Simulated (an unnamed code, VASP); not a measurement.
SrTiO3: VASP beside the unnamed code

Contents of POSCAR:

```
SrTiO3
1.0
    3.9068515029      0.0000000000      0.0000000000
    0.0000000000      3.9068515029      0.0000000000
    0.0000000000      0.0000000000      3.9068515029
Sr Ti O
1 1 3
Direct
    0.0000000000      0.0000000000      0.0000000000
    0.5000000000      0.5000000000      0.5000000000
    0.5000000000      0.0000000000      0.5000000000
    0.5000000000      0.5000000000      0.0000000000
    0.0000000000      0.5000000000      0.5000000000
```

INCAR.step1

```
PREC = Accurate
ENCUT = 520
EDIFF = 1E-5
ISMEAR = 0
SIGMA = 0.01
LREAL = F
LASPH = T
NELM = 100
ALGO = Normal
ISIF = 2
LWAVE = T
LCHARG = F
GGA = PE
NBANDS = 28
```

INCAR.step2

```
PREC = Accurate
ENCUT = 520
EDIFF = 1E-6
ISMEAR = 0
SIGMA = 0.01
LREAL = F
LASPH = T
NELM = 100
ALGO = Normal
ISIF = 2
LWAVE = F
LCHARG = F
GGA = PE
LHFCALC = T
AEXX = 1.0
HFSCREEN = 0.3
PRECFOCK = Fast
ISTART = 1
NBANDS = 28
ALDAC = 1.0
AGGAC = 1.0
```

The input KPOINTS:

```
Automatic mesh
0
Gamma
  4 4 4
```

Input for the unnamed code:

```yaml
crystal:
  lattice:
    - [3.9068515029, 0.0, 0.0]
    - [0.0, 3.9068515029, 0.0]
    - [0.0, 0.0, 3.9068515029]
  atoms:
    - { symbol: Sr, position: [0.0, 0.0, 0.0] }
    - { symbol: Ti, position: [0.5, 0.5, 0.5] }
    - { symbol: O, position: [0.5, 0.0, 0.5] }
    - { symbol: O, position: [0.5, 0.5, 0.0] }
    - { symbol: O, position: [0.0, 0.5, 0.5] }
kpoints:
  mp_grid: { grid: [4, 4, 4] }
hamiltonian:
  xc: { exchange: pbe, correlation: pbe, exx: { coeff: 1.0, omega: 0.3 } }
scf:
  occupations: { method: fixed }
  n_extra_bands: 5
output:
  forces: true
  stress: true
  eigenvalues: true
```

Alike in both runs: task single point; functional PBE-based screened hybrid with a share of 1.0 of exact exchange and HFSCREEN = 0.3; k mesh 4 × 4 × 4; no spin polarisation.

|  | VASP | unnamed code |
| --- | --- | --- |
| version | VASP 6.6.1 | unnamed code |
| potentials or method | VASP PAW PBE potentials, release 64 (Sr_sv, Ti_sv, O) | plane waves |
| plane-wave cutoff (eV) | 520 | 420 |
| occupations | gaussian, width 0.01 eV | fixed |
| valence electrons in the cell | 40 | 40 |

The unnamed code gave:

```
gap on the k mesh at the Fermi level (eV) : 7.86
pressure (GPa)                            : -15.4
```

Which values does VASP return?

gap on the k mesh at the Fermi level (eV): 7.84; pressure (GPa): -14.8.

VASP's potentials were made for PBE, not for PBE-based screened hybrid. The unnamed code's warnings: stress exchange threshold loose, stress scf threshold loose.

Time and hardware:

|  | VASP | unnamed code |
| --- | --- | --- |
| wall time | not given | 9.7 s |
| run on | 1 core | 4 threads |
| processor | Intel Xeon 8259CL | Intel Xeon 6975P-C (Granite Rapids) |
| launch command | `mpirun -np 1 vasp_std > vasp.out` | `dft run input.yaml --threads 4 --pin off --max-ram 5529MiB --backend cpu --events-out ev --progress --plain --runs-dir out` |

Each run was timed once on a shared host, so it is rough. A time includes anything else that the run computed. The unnamed code was a development build. These times show the scale of the cost.
